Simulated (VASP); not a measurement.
# KNaHCl (P3m1) in VASP: notebook

Runs on KNaHCl. Level: PBE. Tasks: single point.

Everything below comes from runs of VASP 6.6.1. Logs are shortened: lines on timing, memory, paths and dates and some standing lists are left out, and cuts for length are marked.

**1. The cell of the first run**

Symmetry: P3m1, No. 156, trigonal system. Conventional cell: a = 3.960 Å, b = 3.960 Å, c = 7.011 Å, α = 90.00°, β = 90.00°, γ = 120.00°. Within 3.7 Å of K (site symmetry 3m) lie 3 H at 2.82 Å and 3 Cl at 3.11 Å. Within 3.7 Å of Na (site symmetry 3m) lie 3 H at 2.77 Å and 3 Cl at 2.84 Å. H (site symmetry 3m) has 3 Na at 2.77 Å and 3 K at 2.82 Å and 2 Cl at 3.26 to 3.76 Å within 3.8 Å. Within 3.8 Å of Cl (site symmetry 3m) lie 3 Na at 2.84 Å and 3 K at 3.11 Å and 2 H at 3.26 to 3.76 Å.

The cell was built from a structure type or drawn by symmetry, and may not be a known phase.

**2. Single point, PBE**

File INCAR:

```
SYSTEM = KNaHCl
ALGO = Normal ; EDIFF = 1E-6
ENCUT = 500 ; GGA = PE
GGA_COMPAT = .False. ; ISIF = 2
ISMEAR = 0 ; LASPH = .True.
LCHARG = .False. ; LREAL = .False.
LWAVE = .False. ; NBANDS = 20
NELM = 120 ; PREC = Accurate
SIGMA = 0.15
```

File KPOINTS:

```
k-points
0
Gamma
  4 4 3
  0 0 0
```

File POSCAR:

```
KNaHCl
1.0
    3.9597348234      0.0000000000      0.0000000000
   -1.9798674117      3.4292309493      0.0000000000
    0.0000000000      0.0000000000      7.0114878487
K Na H Cl
1 1 1 1
Direct
    0.3333333333      0.6666666667      0.3450908509
    0.0000000000      0.0000000000     -0.1124057266
    0.6666666667      0.3333333333      1.1104830964
    0.6666666667      0.3333333333      0.6461318193
```

Potentials or basis: VASP PAW PBE potentials, release 64 (K_sv, Na_pv, H, Cl).

Command:

```sh
$ cat potpaw_PBE.64/K_sv/POTCAR potpaw_PBE.64/Na_pv/POTCAR potpaw_PBE.64/H/POTCAR potpaw_PBE.64/Cl/POTCAR > POTCAR
$ mpirun -np 1 vasp_std > vasp.out
```

OUTCAR:

```text
SYSTEM = KNaHCl
   EDIFF = 1E-6
   ENCUT = 500
   GGA = PE
   ISIF = 2
   ISMEAR = 0
   LASPH = .True.
   LREAL = .False.
   NELM = 120
   PREC = Accurate

 ion  position               nearest neighbor table
   1  0.333  0.667  0.345-   4 3.11   4 3.11   4 3.11
   2  0.000  0.000  0.888-
   3  0.667  0.333  0.110-
   4  0.667  0.333  0.646-   1 3.11   1 3.11   1 3.11

  LATTYP: Found a hexagonal cell.
 ALAT       =     3.9597348234
 C/A-ratio  =     1.7706963121

  Lattice vectors:

 A1 = (   3.9597348234,   0.0000000000,   0.0000000000)
 A2 = (  -1.9798674117,   3.4292309493,   0.0000000000)
 A3 = (   0.0000000000,   0.0000000000,   7.0114878487)

Analysis of symmetry for initial positions (statically):
=====================================================================
 Subroutine PRICEL returns:
 Original cell was already a primitive cell.

 Routine SETGRP: Setting up the symmetry group for a
 hexagonal supercell.

 Subroutine GETGRP returns: Found  6 space group operations
 (whereof  6 operations were pure point group operations)
 out of a pool of 24 trial point group operations.

The static configuration has the point symmetry C_3v.

Analysis of symmetry for dynamics (positions and initial velocities):
=====================================================================
 Subroutine PRICEL returns:
 Original cell was already a primitive cell.

 Routine SETGRP: Setting up the symmetry group for a
 hexagonal supercell.

 Subroutine GETGRP returns: Found  6 space group operations
 (whereof  6 operations were pure point group operations)
 out of a pool of 24 trial point group operations.

The dynamic configuration has the point symmetry C_3v.

 Subroutine INISYM returns: Found  6 space group operations
 (whereof  6 operations are pure point group operations),
 and found     1 'primitive' translations

----------------------------------------------------------------------------------------

                                     Primitive cell

  volume of cell :      95.2079

  direct lattice vectors                    reciprocal lattice vectors
     3.959734823  0.000000000  0.000000000     0.252542164  0.145805286  0.000000000
    -1.979867412  3.429230949  0.000000000     0.000000000  0.291610572  0.000000000
     0.000000000  0.000000000  7.011487849     0.000000000  0.000000000  0.142623081

  length of vectors
     3.959734823  3.959734823  7.011487849     0.291610572  0.291610572  0.142623081

  position of ions in fractional coordinates (direct lattice)
     0.333333333  0.666666667  0.345090851
     0.000000000  0.000000000  0.887594273
     0.666666667  0.333333333  0.110483096
     0.666666667  0.333333333  0.646131819

  ion indices of the primitive-cell ions
   primitive index   ion index
                 1           1
                 2           2
                 3           3
                 4           4

----------------------------------------------------------------------------------------

 KPOINTS: k-points

Automatic generation of k-mesh.
 Grid dimensions read from file:
 generate k-points for:    4    4    3

 Generating k-lattice:

  Cartesian coordinates                     Fractional coordinates (reciprocal lattice)
     0.063135541  0.036451322  0.000000000     0.250000000 -0.000000000  0.000000000
     0.000000000  0.072902643  0.000000000     0.000000000  0.250000000  0.000000000
     0.000000000  0.000000000  0.047541027     0.000000000  0.000000000  0.333333333

  Length of vectors
     0.072902643  0.072902643  0.047541027

  Shift w.r.t. Gamma in fractional coordinates (k-lattice)
     0.000000000  0.000000000  0.000000000

 Subroutine IBZKPT returns following result:
 ===========================================

 Found      9 irreducible k-points:

 Following reciprocal coordinates:
            Coordinates               Weight
  0.000000  0.000000  0.000000      1.000000
  0.250000  0.000000  0.000000      6.000000
  0.500000  0.000000  0.000000      3.000000
  0.250000  0.250000  0.000000      6.000000
  0.000000  0.000000  0.333333      2.000000
  0.250000  0.000000  0.333333      6.000000
  0.000000  0.250000  0.333333      6.000000
  0.500000  0.000000  0.333333      6.000000
  0.250000  0.250000  0.333333     12.000000
   k-points           NKPTS =      9   k-points in BZ     NKDIM =      9   number of bands    NBANDS=     20
   number of dos      NEDOS =    301   number of ions     NIONS =      4
   total plane-waves  NPLWV =  48600
   dimension x,y,z NGX =    30 NGY =   30 NGZ =   54
   dimension x,y,z NGXF=    60 NGYF=   60 NGZF=  108
   ions per type =               1   1   1   1
   NGX,Y,Z   is equivalent  to a cutoff of  12.60, 12.60, 12.80 a.u.
   NGXF,Y,Z  is equivalent  to a cutoff of  25.19, 25.19, 25.61 a.u.
 SYSTEM =  KNaHCl
   PREC   = accura    normal or accurate (medium, high low for compatibility)
   ISTART =      0    job   : 0-new  1-cont  2-samecut
   ICHARG =      2    charge: 1-file 2-atom 10-const
   ISPIN  =      1    spin polarized calculation?
   LNONCOLLINEAR =      F non collinear calculations
   LSORBIT =      F    spin-orbit coupling
   LASPH  =      T    aspherical Exc in radial PAW
   ENCUT  =  500.0 eV  36.75 Ry    6.06 a.u.   7.22  7.22 12.78*2*pi/ulx,y,z
   NELM   =    120;   NELMIN=  2; NELMDL= -5     # of ELM steps
   EDIFF  = 0.1E-05   stopping-criterion for ELM
   LREAL  =      F    real-space projection
   EDIFFG = 0.1E-04   stopping-criterion for IOM
   NSW    =      0    number of steps for IOM
   IBRION =     -1    ionic relax: 0-MD 1-quasi-New 2-CG
   NFREE  =      0    steps in history (QN), initial steepest desc. (CG)
   ISIF   =      2    stress and relaxation
   ISYM   =      2    0-nonsym 1-usesym 2-fastsym
   POTIM  = 0.5000    time-step for ionic-motion
   TEBEG  =    0.0;   TEEND  =   0.0 temperature during run
   PSTRESS=    0.0 pullay stress
   NELECT =      24.0000    total number of electrons
   NUPDOWN=      -1.0000    fix difference up-down
   EMIN   =  10.00;   EMAX   =-10.00  energy-range for DOS
   EFERMI =   0.00;   METHOD = LEGACY
   ISMEAR =     0;   SIGMA  =   0.15  broadening in eV -4-tet -1-fermi 0-gaus
   EFERMI_NEDOS =   21; number of points for ismear=-14 and -15
   IALGO  =     38    algorithm
   IMIX   =      4    mixing-type and parameters
     AMIX     =   0.40;   BMIX     =  1.00
     AMIX_MAG =   1.60;   BMIX_MAG =  1.00
  volume/ion in A,a.u.               =      23.80       160.62
  Fermi-wavevector in a.u.,A,eV,Ry     =   1.034160  1.954278 14.551242  1.069486
  Thomas-Fermi vector in A             =   2.168441
   LORBIT       =      0    0 simple, 1 ext, 2 COOP (PROOUT), +10 PAW based schemes
   GGA     = PE    functional components
   LHFCALC =     F    Hartree Fock is set to
   AEXX    =    0.0000 exact exchange contribution
   IVDW    =     0    specifies the selected vdW correction
   LEPSILON=     F    determine dielectric tensor
   LRPA    =     F    only Hartree local field effects (RPA)
 non-spin polarized calculation
 Gauss-broadening in eV      SIGMA  =   0.15
  energy-cutoff  :      500.00
  volume of cell :       95.21
 maximum number of plane-waves:      2425
 NGX is ok and might be reduce to    30
   NGX = 15   NGY = 15   NGZ = 25

 number of electron      24.0000014 magnetization

 Free energy of the ion-electron system (eV)
  ---------------------------------------------------
  ext. energy  EPLUGINS =         0.00000000
  ---------------------------------------------------
  free energy    TOTEN  =       -11.37985569 eV

  energy without entropy =      -11.37985569  energy(sigma->0) =      -11.37985569

 E-fermi :   0.1553     XC(G=0):  -7.4607

 val. band max:       -0.5679316531   @ k =   0.5000   0.0000   0.3333
 cond. band min:       3.1407227129   @ k =   0.0000   0.0000   0.3333
 fundamental gap:      3.7086543661
 Fermi energy:         0.1553003302

 k-point     1 :       0.0000    0.0000    0.0000
  band No.  band energies     occupation
      1     -29.5822      2.00000
      2     -23.2789      2.00000
      3     -23.2720      2.00000
      4     -23.2720      2.00000
      5     -14.5839      2.00000
      6     -12.9871      2.00000
[... 12 lines left out ...]
     19       8.2450      0.00000
     20       8.2941      0.00000

 k-point     2 :       0.2500    0.0000    0.0000
  band No.  band energies     occupation
      1     -29.5692      2.00000
      2     -23.2806      2.00000
      3     -23.2767      2.00000
      4     -23.2739      2.00000
      5     -14.4826      2.00000
      6     -13.1122      2.00000
[... 12 lines left out ...]
     19       8.2095      0.00000
     20       8.4227      0.00000

 k-point     3 :       0.5000    0.0000    0.0000
  band No.  band energies     occupation
      1     -29.5562      2.00000
      2     -23.2886      2.00000
      3     -23.2758      2.00000
      4     -23.2751      2.00000
      5     -14.3821      2.00000
      6     -13.1781      2.00000
[... 12 lines left out ...]
     19       8.2985      0.00000
     20       9.3178      0.00000

 k-point     4 :       0.2500    0.2500    0.0000
  band No.  band energies     occupation
      1     -29.5562      2.00000
      2     -23.2855      2.00000
      3     -23.2788      2.00000
      4     -23.2751      2.00000
      5     -14.3776      2.00000
      6     -13.1621      2.00000
[... 12 lines left out ...]
     19       8.4854      0.00000
     20       8.8754      0.00000

 k-point     5 :       0.0000    0.0000    0.3333
  band No.  band energies     occupation
      1     -29.5822      2.00000
      2     -23.2788      2.00000
      3     -23.2720      2.00000
      4     -23.2720      2.00000
      5     -14.5882      2.00000
      6     -12.9871      2.00000
[... 12 lines left out ...]
     19       8.1979      0.00000
     20       8.8814      0.00000

 k-point     6 :       0.2500    0.0000    0.3333
  band No.  band energies     occupation
      1     -29.5692      2.00000
      2     -23.2806      2.00000
      3     -23.2766      2.00000
      4     -23.2739      2.00000
      5     -14.4841      2.00000
      6     -13.1132      2.00000
[... 12 lines left out ...]
     19       8.3471      0.00000
     20       8.9146      0.00000

 k-point     7 :       0.0000    0.2500    0.3333
  band No.  band energies     occupation
      1     -29.5692      2.00000
      2     -23.2806      2.00000
      3     -23.2766      2.00000
      4     -23.2739      2.00000
      5     -14.4837      2.00000
      6     -13.1133      2.00000
[... 12 lines left out ...]
     19       8.3306      0.00000
     20       8.4874      0.00000

 k-point     8 :       0.5000    0.0000    0.3333
  band No.  band energies     occupation
      1     -29.5562      2.00000
      2     -23.2886      2.00000
      3     -23.2758      2.00000
      4     -23.2751      2.00000
      5     -14.3807      2.00000
      6     -13.1802      2.00000
[... 12 lines left out ...]
     19       8.7987      0.00000
     20       9.3319      0.00000

 k-point     9 :       0.2500    0.2500    0.3333
  band No.  band energies     occupation
      1     -29.5562      2.00000
      2     -23.2855      2.00000
      3     -23.2788      2.00000
      4     -23.2751      2.00000
      5     -14.3767      2.00000
      6     -13.1630      2.00000
[... 12 lines left out ...]
     19       8.6904      0.00000
     20       9.3354      0.00000

------------------------ aborting loop because EDIFF is reached ----------------------------------------

  FORCE on cell =-STRESS in cart. coord.  units (eV):
  Direction    XX          YY          ZZ          XY          YZ          ZX
  --------------------------------------------------------------------------------------
  -------------------------------------------------------------------------------------
  Total       -0.0762404     -0.0762404     -0.0157986      0.0000000      0.0000000      0.0000000
  in kB       -1.2829880     -1.2829880     -0.2658623      0.0000000      0.0000000      0.0000000
  external PRESSURE =      -0.9439461 kB  Pullay stress =       0.0000000 kB

 VOLUME and BASIS-vectors are now :
 -----------------------------------------------------------------------------
  energy-cutoff  :      500.00
  volume of cell :       95.21
      direct lattice vectors                 reciprocal lattice vectors
     3.959734823  0.000000000  0.000000000     0.252542164  0.145805286  0.000000000
    -1.979867412  3.429230949  0.000000000     0.000000000  0.291610572  0.000000000
     0.000000000  0.000000000  7.011487849     0.000000000  0.000000000  0.142623081

 POSITION                                       TOTAL-FORCE (eV/Angst)
 -----------------------------------------------------------------------------------
     -0.00000      2.28615      2.41960         0.000000     -0.000000      0.003806
      0.00000      0.00000      6.22336         0.000000      0.000000      0.006767
      1.97987      1.14308      0.77465         0.000000      0.000000     -0.012168
      1.97987      1.14308      4.53035        -0.000000     -0.000000      0.001596
 -----------------------------------------------------------------------------------
    total drift:                               -0.000000     -0.000000      0.000410

  FREE ENERGIE OF THE ION-ELECTRON SYSTEM (eV)
  ---------------------------------------------------
  free  energy   TOTEN  =       -11.3798556896 eV

  energy  without entropy=      -11.3798556896  energy(sigma->0) =      -11.37985569
```

Run time: 26 s. Hardware: 1 thread of Intel Xeon 8259CL, shared host; peak memory 0.22 GiB.

Results:

| Property | Result |
| --- | --- |
| Free energy | -11.3799 eV |
| Pressure | -0.1 GPa |
| Largest force | 0.012 eV/Å |
| Band gap on the k mesh | 3.71 eV (least direct gap 3.83 eV) |

Forces in eV/Å, atoms in the order of the input:
```
K    0.000  0.000  0.004
Na   0.000  0.000  0.007
H    0.000  0.000 -0.012
Cl   0.000  0.000  0.002
```

Stress tensor (GPa, compression positive):
```
-0.13  0.00  0.00
 0.00 -0.13  0.00
 0.00  0.00 -0.03
```

Caveat: the k points lie up to 0.46 Å⁻¹ apart; an odd mesh through Γ misses points on the zone boundary, where band edges can lie.

**3. Single point, PBE**

This run uses another cell than the first one, of 26.70 Å³/atom.

File INCAR:

```
ALGO = Normal
EDIFF = 1E-6
ENCUT = 500
GGA = PE
GGA_COMPAT = F
ISIF = 2
ISMEAR = 0
LASPH = T
LCHARG = T
LELF = T
LREAL = F
LVHAR = T
LWAVE = F
NBANDS = 20
NELM = 120
PREC = Accurate
SIGMA = 0.15
```

File KPOINTS:

```
k-points
0
Gamma
  4 4 3
```

File POSCAR:

```
KNaHCl
1.0
    4.3334094358      0.0000000000      0.0000000000
   -2.1667047179      3.7528426564      0.0000000000
    0.0000000000      0.0000000000      6.5673501232
K Na H Cl
1 1 1 1
Direct
    0.3333333333      0.6666666667      0.0537792793
    0.0000000000      0.0000000000      0.5618501459
    0.0000000000      0.0000000000      0.8841419285
    0.6666666667      0.3333333333      0.3801286562
```

Potentials or basis: VASP PAW PBE potentials, release 64 (K_sv, Na_pv, H, Cl).

Command:

```sh
$ cat potpaw_PBE.64/K_sv/POTCAR potpaw_PBE.64/Na_pv/POTCAR potpaw_PBE.64/H/POTCAR potpaw_PBE.64/Cl/POTCAR > POTCAR
$ mpirun -np 1 vasp_std > vasp.out
```

It took 28 s on 1 thread of Intel Xeon 8259CL, shared host; peak memory 0.22 GiB.

It converged, with:

| Item | Value |
| --- | --- |
| Free energy | -11.5882 eV |
| Pressure | -0.1 GPa |
| Largest force | 0.061 eV/Å |
| Band gap on the k mesh | 3.48 eV (least direct gap 4.00 eV) |

Forces in eV/Å, atoms in the order of the input:
```
K    0.000  0.000 -0.061
Na   0.000  0.000  0.035
H    0.000  0.000  0.016
Cl   0.000  0.000  0.010
```

Stress tensor (GPa, compression positive):
```
-0.28  0.00  0.00
 0.00 -0.28  0.00
 0.00  0.00  0.36
```

Levels at points of the mesh, in eV from the valence-band top:
| k point | band 9 | band 10 | band 11 | band 12 | band 13 | band 14 | band 15 | band 16 |
| --- | --- | --- | --- | --- | --- | --- | --- | --- |
| (0.00, 0.00, 0.00) | -2.68 | -2.27 | -2.27 | -0.86 | 4.06 | 5.57 | 7.01 | 7.50 |
| (0.50, 0.00, 0.00) | -3.16 | -2.48 | -2.44 | 0.00 | 4.26 | 5.07 | 6.61 | 7.22 |

Caveat: an odd mesh through Γ misses points on the zone boundary, where band edges can lie.

**4. Single point, PBE**

This run uses another cell than the first one, of 26.25 Å³/atom.

File INCAR:

```
SYSTEM = KNaHCl
PREC = Accurate ; ENCUT = 500
EDIFF = 1E-6 ; ISMEAR = 0
SIGMA = 0.15 ; LREAL = .False.
LASPH = .True. ; NELM = 120
ALGO = Normal ; ISIF = 2
LWAVE = .False. ; LCHARG = .True.
GGA = PE ; LELF = .True.
LVHAR = .True. ; NBANDS = 20
GGA_COMPAT = .False.
```

File KPOINTS:

```
regular mesh
0
Gamma
  4 4 3
  0 0 0
```

File POSCAR:

```
KNaHCl
1.0
    4.1386089487      0.0000000026      0.0000000000
   -2.0693044766      3.5841404846      0.0000000000
    0.0000000000      0.0000000000      7.0782732411
K Na H Cl
1 1 1 1
Direct
    0.6666666667      0.3333333333      0.5808534709
    0.0000000000      0.0000000000      0.0733033745
    0.6666666667      0.3333333333      0.9353776836
    0.3333333333      0.6666666667      0.3259654909
```

Command:

```sh
$ cat potpaw_PBE.64/K_sv/POTCAR potpaw_PBE.64/Na_pv/POTCAR potpaw_PBE.64/H/POTCAR potpaw_PBE.64/Cl/POTCAR > POTCAR
$ mpirun -np 1 vasp_std > vasp.out
```

It took 32 s on 1 thread of Intel Xeon 8259CL, shared host; peak memory 0.22 GiB.

The run converged. Its results:

- Free energy: -11.2250 eV
- Pressure: 0.1 GPa
- Largest force: 0.053 eV/Å
- Band gap on the k mesh: 3.05 eV (least direct gap 3.65 eV)

Forces in eV/Å, atoms in the order of the input:
```
K    0.000  0.000 -0.047
Na   0.000  0.000  0.001
H    0.000  0.000 -0.008
Cl   0.000  0.000  0.053
```

Stress tensor (GPa, compression positive):
```
-0.03  0.00  0.00
 0.00 -0.03  0.00
 0.00  0.00  0.35
```

Levels at points of the mesh, in eV from the valence-band top:
| k point | band 9 | band 10 | band 11 | band 12 | band 13 | band 14 | band 15 | band 16 |
| --- | --- | --- | --- | --- | --- | --- | --- | --- |
| (0.00, 0.00, 0.00) | -2.89 | -2.03 | -2.03 | -1.10 | 3.60 | 5.09 | 7.06 | 7.06 |
| (0.50, 0.00, 0.00) | -3.09 | -2.53 | -2.23 | 0.00 | 3.65 | 4.58 | 6.45 | 7.26 |

Caveat: the k points lie up to 0.44 Å⁻¹ apart; an odd mesh through Γ misses points on the zone boundary, where band edges can lie.

**5. Summary**

```csv
cell,gap on the mesh (eV),pressure (GPa),largest force (eV/Å)
"a = 3.960, b = 3.960, c = 7.011 Å, angles 90.0, 90.0, 120.0°, 4 atoms, atomic positions A",3.71,-0.1,0.01
"a = 4.333, b = 4.333, c = 6.567 Å, angles 90.0, 90.0, 120.0°, 4 atoms, atomic positions B",3.48,-0.1,0.06
"a = 4.139, b = 4.139, c = 7.078 Å, angles 90.0, 90.0, 120.0°, 4 atoms, atomic positions C",3.05,0.1,0.05
```

Alike in all rows: task single point; level PBE; potentials or basis VASP PAW PBE potentials, release 64 (K_sv, Na_pv, H, Cl); no spin polarisation; k mesh 4 × 4 × 3; cutoff (eV) 500; smearing gaussian 0.15 eV.

Caveats: some runs use coarse meshes; an odd mesh through Γ misses points on the zone boundary, where band edges can lie.

Absolute energies hang on the potentials; compare differences alone.
